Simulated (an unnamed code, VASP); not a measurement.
# Two plane-wave programs on Rb

Contents of POSCAR:

```
Rb
1.0
    0.0000000000      3.7689241218      3.7689241218
    3.7689241218      0.0000000000      3.7689241218
    3.7689241218      3.7689241218      0.0000000000
Rb
1
Direct
    0.0000000000      0.0000000000      0.0000000000
```

File INCAR.step1:

```
PREC = Accurate
ENCUT = 550
ISMEAR = -1
SIGMA = 0.1
LREAL = False
LASPH = True
NELM = 120
NBANDS = 10
GGA = PE
ALGO = Normal
EDIFF = 1E-5
LWAVE = True
LCHARG = False
GGA_COMPAT = False
```

File INCAR.step2:

```
PREC = Accurate
ENCUT = 550
EDIFF = 1E-6
ISMEAR = -1
SIGMA = 0.1
LREAL = False
LASPH = True
NELM = 120
ALGO = Normal
ISIF = 2
LWAVE = False
LCHARG = True
METAGGA = R2SCAN
LMIXTAU = True
LELF = True
LVHAR = True
NBANDS = 10
ISTART = 1
GGA_COMPAT = False
```

Contents of KPOINTS:

```
Automatic mesh
0
Gamma
  9 9 9
```

Input for the unnamed code:

```yaml
crystal:
  lattice:
    - [0.0, 3.7689241218, 3.7689241218]
    - [3.7689241218, 0.0, 3.7689241218]
    - [3.7689241218, 3.7689241218, 0.0]
  atoms:
    - { symbol: Rb, position: [0.0, 0.0, 0.0] }
hamiltonian:
  xc: r2scan
  pseudopotentials:
    kind: paw
    paw:
      Rb: "pseudopotentials/Rb.paw"
basis:
  ecutwfc: 500
  fft_grid_basis: typed
kpoints:
  mp_grid: { grid: [9, 9, 9], shift: [0, 0, 0] }
magnetization:
  spin_polarized: false
scf:
  occupations: { method: fermi_dirac, width: 0.1 }
  lower_state_search: "off"
output:
  stress: true
```

Alike in both runs: task single point; functional r2SCAN; k mesh 9 × 9 × 9; occupations fermi-dirac, width 0.1 eV; no spin polarisation.

```csv
,VASP,unnamed code
version,VASP 6.6.1,unnamed code
potentials or method,"VASP PAW PBE potentials, release 64 (Rb_sv)","plane waves (500 eV) with PAW, scalar-relativistic"
plane-wave cutoff (eV),550,500
valence electrons in the cell,9,9
```

```csv
,VASP,unnamed code,unnamed code less VASP
pressure (GPa),-0.2,-0.2,0.00
```

VASP's potentials were made for PBE, not for r2SCAN.

Cost of the runs:

- unnamed code: 11 s of wall time on 1 thread of an Intel Xeon Platinum 8259CL (Skylake/Cascade Lake), started by `dft run input.yaml --threads 1 --pin off --max-ram 3584MiB --backend cpu --events-out ev --progress --plain --runs-dir out`.

Each run was timed once on a shared host, so it is rough. A time includes anything else that the run computed. The unnamed code was a development build.
